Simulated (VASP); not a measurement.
# Tl (Pm-3m) in VASP: single point with r2SCAN

Aim: the single point of Tl with r2SCAN.

Program: VASP 6.6.1. These are calculated values, not measurements. Logs are shortened: lines on timing, memory, paths and dates and some standing lists are left out, and cuts for length are marked.

### 1 The cell of the first run

Symmetry: Pm-3m, No. 221, cubic system. Conventional cell: a = 3.176 Å, b = 3.176 Å, c = 3.176 Å, α = 90.00°, β = 90.00°, γ = 90.00°. Tl (site symmetry m-3m) has 6 Tl at 3.18 Å within 4.2 Å.

This isn't the form of Tl at room conditions, which is hcp.

### 2 Single point, r2SCAN

POSCAR reads:

```
Tl
1.0
    3.1763518809      0.0000000000      0.0000000000
    0.0000000000      3.1763518809      0.0000000000
    0.0000000000      0.0000000000      3.1763518809
Tl
1
Direct
    0.0000000000      0.0000000000      0.0000000000
```

INCAR.step1 reads:

```
SYSTEM = Tl
PREC = Accurate
ENCUT = 550
ISMEAR = 1
SIGMA = 0.05
LREAL = .FALSE.
LASPH = .TRUE.
NELM = 120
NBANDS = 12
GGA = PE
ALGO = Normal
EDIFF = 1E-5
LWAVE = .TRUE.
LCHARG = .FALSE.
GGA_COMPAT = .FALSE.
```

INCAR.step2 reads:

```
SYSTEM = Tl
PREC = Accurate
ENCUT = 550
EDIFF = 1E-6
ISMEAR = 1
SIGMA = 0.05
LREAL = .FALSE.
LASPH = .TRUE.
NELM = 120
ALGO = Normal
ISIF = 2
LWAVE = .FALSE.
LCHARG = .FALSE.
METAGGA = R2SCAN
LMIXTAU = .TRUE.
NBANDS = 12
ISTART = 1
GGA_COMPAT = .FALSE.
```

KPOINTS reads:

```
Automatic mesh
0
G
  8 8 8
  0 0 0
```

Potentials or basis: VASP PAW PBE potentials, release 64 (Tl_d).

Run with:

```bash
cat potpaw_PBE.64/Tl_d/POTCAR > POTCAR
cp INCAR.step1 INCAR
mpirun -np 1 vasp_std > vasp.out
cp INCAR.step2 INCAR
mpirun -np 1 vasp_std > vasp.out
```

OUTCAR:

```text
SYSTEM = Tl
   PREC = Accurate
   ENCUT = 550
   EDIFF = 1E-6
   ISMEAR = 1
   LREAL = .FALSE.
   LASPH = .TRUE.
   NELM = 120
   ISIF = 2
   METAGGA = R2SCAN
   ISTART = 1

 ion  position               nearest neighbor table
   1  0.000  0.000  0.000-

  LATTYP: Found a simple cubic cell.
 ALAT       =     3.1763518809

  Lattice vectors:

 A1 = (   3.1763518809,   0.0000000000,   0.0000000000)
 A2 = (   0.0000000000,   3.1763518809,   0.0000000000)
 A3 = (   0.0000000000,   0.0000000000,   3.1763518809)

Analysis of symmetry for initial positions (statically):
=====================================================================
 Subroutine PRICEL returns:
 Original cell was already a primitive cell.

 Routine SETGRP: Setting up the symmetry group for a
 simple cubic supercell.

 Subroutine GETGRP returns: Found 48 space group operations
 (whereof 48 operations were pure point group operations)
 out of a pool of 48 trial point group operations.

The static configuration has the point symmetry O_h .

Analysis of symmetry for dynamics (positions and initial velocities):
=====================================================================
 Subroutine PRICEL returns:
 Original cell was already a primitive cell.

 Routine SETGRP: Setting up the symmetry group for a
 simple cubic supercell.

 Subroutine GETGRP returns: Found 48 space group operations
 (whereof 48 operations were pure point group operations)
 out of a pool of 48 trial point group operations.

The dynamic configuration has the point symmetry O_h .

 Subroutine INISYM returns: Found 48 space group operations
 (whereof 48 operations are pure point group operations),
 and found     1 'primitive' translations

----------------------------------------------------------------------------------------

                                     Primitive cell

  volume of cell :      32.0469

  direct lattice vectors                    reciprocal lattice vectors
     3.176351881  0.000000000  0.000000000     0.314826580  0.000000000  0.000000000
     0.000000000  3.176351881  0.000000000     0.000000000  0.314826580  0.000000000
     0.000000000  0.000000000  3.176351881     0.000000000  0.000000000  0.314826580

  length of vectors
     3.176351881  3.176351881  3.176351881     0.314826580  0.314826580  0.314826580

  position of ions in fractional coordinates (direct lattice)
     0.000000000  0.000000000  0.000000000

  ion indices of the primitive-cell ions
   primitive index   ion index
                 1           1

----------------------------------------------------------------------------------------

 KPOINTS: Automatic mesh

Automatic generation of k-mesh.
 Grid dimensions read from file:
 generate k-points for:    8    8    8

 Generating k-lattice:

  Cartesian coordinates                     Fractional coordinates (reciprocal lattice)
     0.039353323  0.000000000  0.000000000     0.125000000  0.000000000  0.000000000
     0.000000000  0.039353323  0.000000000     0.000000000  0.125000000  0.000000000
     0.000000000  0.000000000  0.039353323     0.000000000  0.000000000  0.125000000

  Length of vectors
     0.039353323  0.039353323  0.039353323

  Shift w.r.t. Gamma in fractional coordinates (k-lattice)
     0.000000000  0.000000000  0.000000000

 Subroutine IBZKPT returns following result:
 ===========================================

 Found     35 irreducible k-points:

 Following reciprocal coordinates:
            Coordinates               Weight
  0.000000  0.000000  0.000000      1.000000
  0.125000  0.000000  0.000000      6.000000
  0.250000  0.000000  0.000000      6.000000
  0.375000  0.000000  0.000000      6.000000
  0.500000  0.000000  0.000000      3.000000
  0.125000  0.125000  0.000000     12.000000
[... 16 lines left out ...]
  0.375000  0.375000  0.125000     24.000000
  0.500000  0.375000  0.125000     24.000000
 [... further k-points ...]
   k-points           NKPTS =     35   k-points in BZ     NKDIM =     35   number of bands    NBANDS=     12
   number of dos      NEDOS =    301   number of ions     NIONS =      1
   total plane-waves  NPLWV =  13824
   dimension x,y,z NGX =    24 NGY =   24 NGZ =   24
   dimension x,y,z NGXF=    48 NGYF=   48 NGZF=   48
   ions per type =               1
   NGX,Y,Z   is equivalent  to a cutoff of  12.56, 12.56, 12.56 a.u.
   NGXF,Y,Z  is equivalent  to a cutoff of  25.12, 25.12, 25.12 a.u.
 SYSTEM =  Tl
   PREC   = accura    normal or accurate (medium, high low for compatibility)
   ISTART =      1    job   : 0-new  1-cont  2-samecut
   ICHARG =      0    charge: 1-file 2-atom 10-const
   ISPIN  =      1    spin polarized calculation?
   LNONCOLLINEAR =      F non collinear calculations
   LSORBIT =      F    spin-orbit coupling
   LASPH  =      T    aspherical Exc in radial PAW
   ENCUT  =  550.0 eV  40.42 Ry    6.36 a.u.   6.07  6.07  6.07*2*pi/ulx,y,z
   NELM   =    120;   NELMIN=  2; NELMDL=  0     # of ELM steps
   EDIFF  = 0.1E-05   stopping-criterion for ELM
   LREAL  =      F    real-space projection
   EDIFFG = 0.1E-04   stopping-criterion for IOM
   NSW    =      0    number of steps for IOM
   IBRION =     -1    ionic relax: 0-MD 1-quasi-New 2-CG
   NFREE  =      0    steps in history (QN), initial steepest desc. (CG)
   ISIF   =      2    stress and relaxation
   ISYM   =      2    0-nonsym 1-usesym 2-fastsym
   POTIM  = 0.5000    time-step for ionic-motion
   TEBEG  =    0.0;   TEEND  =   0.0 temperature during run
   PSTRESS=    0.0 pullay stress
   NELECT =      13.0000    total number of electrons
   NUPDOWN=      -1.0000    fix difference up-down
   EMIN   =  10.00;   EMAX   =-10.00  energy-range for DOS
   EFERMI =   0.00;   METHOD = LEGACY
   ISMEAR =     1;   SIGMA  =   0.05  broadening in eV -4-tet -1-fermi 0-gaus
   EFERMI_NEDOS =   21; number of points for ismear=-14 and -15
   IALGO  =     38    algorithm
   IMIX   =      4    mixing-type and parameters
     AMIX     =   0.40;   BMIX     =  1.00
     AMIX_MAG =   1.60;   BMIX_MAG =  1.00
  volume/ion in A,a.u.               =      32.05       216.26
  Fermi-wavevector in a.u.,A,eV,Ry     =   1.211883  2.290127 19.982336  1.468660
  Thomas-Fermi vector in A             =   2.347384
   LORBIT       =      0    0 simple, 1 ext, 2 COOP (PROOUT), +10 PAW based schemes
   METAGGA = R2SCAN    functional components
   LHFCALC =     F    Hartree Fock is set to
   AEXX    =    0.0000 exact exchange contribution
   IVDW    =     0    specifies the selected vdW correction
   LEPSILON=     F    determine dielectric tensor
   LRPA    =     F    only Hartree local field effects (RPA)
 non-spin polarized calculation
 Methfessel and Paxton  Order N= 1 SIGMA  =   0.05
  energy-cutoff  :      550.00
  volume of cell :       32.05
 maximum number of plane-waves:       968
   NGX = 13   NGY = 13   NGZ = 13

 number of electron      13.0000005 magnetization

 Free energy of the ion-electron system (eV)
  ---------------------------------------------------
  ext. energy  EPLUGINS =         0.00000000
  ---------------------------------------------------
  free energy    TOTEN  =       -53.06945897 eV

  energy without entropy =      -53.06944583  energy(sigma->0) =      -53.06945459

 E-fermi :   5.4088     XC(G=0): -10.1537

 val. band max:        5.2164111283   @ k =   0.5000   0.5000   0.1250
 cond. band min:       5.4436286130   @ k =   0.5000   0.3750   0.2500
 fundamental gap:      0.2272174848
 Fermi energy:         5.4088478664

 k-point     1 :       0.0000    0.0000    0.0000
  band No.  band energies     occupation
      1      -7.3648      2.00000
      2      -7.3648      2.00000
      3      -6.2947      2.00000
      4      -6.2947      2.00000
      5      -6.2947      2.00000
      6      -4.6313      2.00000
      7      12.4726      0.00000
      8      12.4726      0.00000
      9      12.4726      0.00000
     10      15.7003      0.00000
     11      17.2963      0.00000
     12      17.2963      0.00000

 k-point     2 :       0.1250    0.0000    0.0000
  band No.  band energies     occupation
      1      -7.3544      2.00000
      2      -7.2630      2.00000
      3      -6.3412      2.00000
      4      -6.3412      2.00000
      5      -6.2908      2.00000
      6      -4.3721      2.00000
      7      10.1020      0.00000
      8      12.7860      0.00000
      9      12.7860      0.00000
     10      16.3286      0.00000
     11      17.3572      0.00000
     12      19.4912      0.00000

 k-point     3 :       0.2500    0.0000    0.0000
  band No.  band energies     occupation
      1      -7.3291      2.00000
      2      -7.0405      2.00000
      3      -6.4512      2.00000
      4      -6.4512      2.00000
      5      -6.2813      2.00000
      6      -3.5629      2.00000
      7       6.7981      0.00000
      8      13.6455      0.00000
      9      13.6455      0.00000
     10      16.8016      0.00000
     11      17.5339      0.00000
     12      22.8736      0.00000
[... 286 lines left out ...]
 k-point    23 :       0.3750    0.3750    0.1250
  band No.  band energies     occupation
      1      -6.9489      2.00000
      2      -6.9139      2.00000
      3      -6.5932      2.00000
      4      -6.5876      2.00000
      5      -6.2178      2.00000
      6       0.0505      2.00000
      7       5.9890     -0.00000
      8       6.4620      0.00000
      9      12.4854      0.00000
     10      14.6491      0.00000
     11      18.9921      0.00000
     12      19.3315      0.00000

 k-point    24 :       0.5000    0.3750    0.1250
  band No.  band energies     occupation
      1      -7.0085      2.00000
      2      -6.8942      2.00000
      3      -6.6352      2.00000
      4      -6.5836      2.00000
      5      -6.0987      2.00000
      6       0.9437      2.00000
      7       4.6800      2.00000
      8       6.8467      0.00000
      9      11.4926      0.00000
     10      15.5133      0.00000
     11      17.9312      0.00000
     12      20.0646      0.00000

 [... further k-points ...]
[... 5 lines left out ...]
  --------------------------------------------------------------------------------------
  -------------------------------------------------------------------------------------
  Total        0.0859838      0.0859838      0.0859838      0.0000000      0.0000000      0.0000000
  in kB        4.2987445      4.2987445      4.2987445      0.0000000      0.0000000      0.0000000
  external PRESSURE =       4.2987445 kB  Pullay stress =       0.0000000 kB

 VOLUME and BASIS-vectors are now :
 -----------------------------------------------------------------------------
  energy-cutoff  :      550.00
  volume of cell :       32.05
      direct lattice vectors                 reciprocal lattice vectors
     3.176351881  0.000000000  0.000000000     0.314826580  0.000000000  0.000000000
     0.000000000  3.176351881  0.000000000     0.000000000  0.314826580  0.000000000
     0.000000000  0.000000000  3.176351881     0.000000000  0.000000000  0.314826580

 POSITION                                       TOTAL-FORCE (eV/Angst)
 -----------------------------------------------------------------------------------
      0.00000      0.00000      0.00000         0.000000      0.000000      0.000000
 -----------------------------------------------------------------------------------
    total drift:                                0.000000     -0.000000      0.000000

  FREE ENERGIE OF THE ION-ELECTRON SYSTEM (eV)
  ---------------------------------------------------
  free  energy   TOTEN  =       -53.0694589665 eV

  energy  without entropy=      -53.0694458317  energy(sigma->0) =      -53.06945459
```

Run time: 18 s. Hardware: 1 thread of Intel Xeon (Emerald Rapids), shared host; peak memory 0.15 GiB.

Results:

* Free energy: -53.0695 eV
* Pressure: 0.4 GPa
* Band gap on the k mesh: zero (an odd number of electrons rules out a gap without spin polarisation)

Caveat: the PAW data sets were made with another functional, which shifts forces and pressure a little; spin-orbit coupling is left out, which moves the levels of the heavy elements.

The gap in the log of VASP goes by the Fermi energy; the results here count the filled bands.